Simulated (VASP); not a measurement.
Ni: single point with PBE

Crystal: Ni.

```
Ni
1.0
    -1.38741    1.38741    1.38741
     1.38741   -1.38741    1.38741
     1.38741    1.38741   -1.38741
Ni
1
Direct
  0.00000 0.00000 0.00000
```

```yaml
Program: VASP 6.6.1
Task: single point
Functional: PBE
Potentials_or_basis: VASP PAW PBE potentials, release 64 (Ni)
Cutoff: 520 eV
k_mesh: 55 × 55 × 55
Occupations: fermi-dirac, width 0.0612256 eV
Spin: no spin polarisation
Dipole_correction: no
Further_INCAR_settings: ALGO = Normal; EDIFF = 1e-07; NBANDS = 11
```

```yaml
Pressure: 4.0 GPa
Band_gap_on_the_k_mesh: zero (band 5 reaches 9.84 eV, above the bottom of band 6 at 8.79 eV)
```

Levels at points of the mesh, in eV from the Fermi level:
```tsv
k point	band 1	band 2	band 3	band 4	band 5	band 6	band 7	band 8	band 9	band 10
(0.00, 0.00, 0.00)	-8.94	-1.93	-1.93	-1.93	-0.57	-0.57	26.68	26.68	26.68	31.71
```

It took 2.7 min on 1 thread of Intel(R) Xeon(R) 6975P-C (Granite Rapids), with other jobs on the host, peak memory 0.59 GiB.

Caveat: the run has no spin polarisation. Spin polarisation is off, so any magnetic state and its effect on volume and gap are missing.
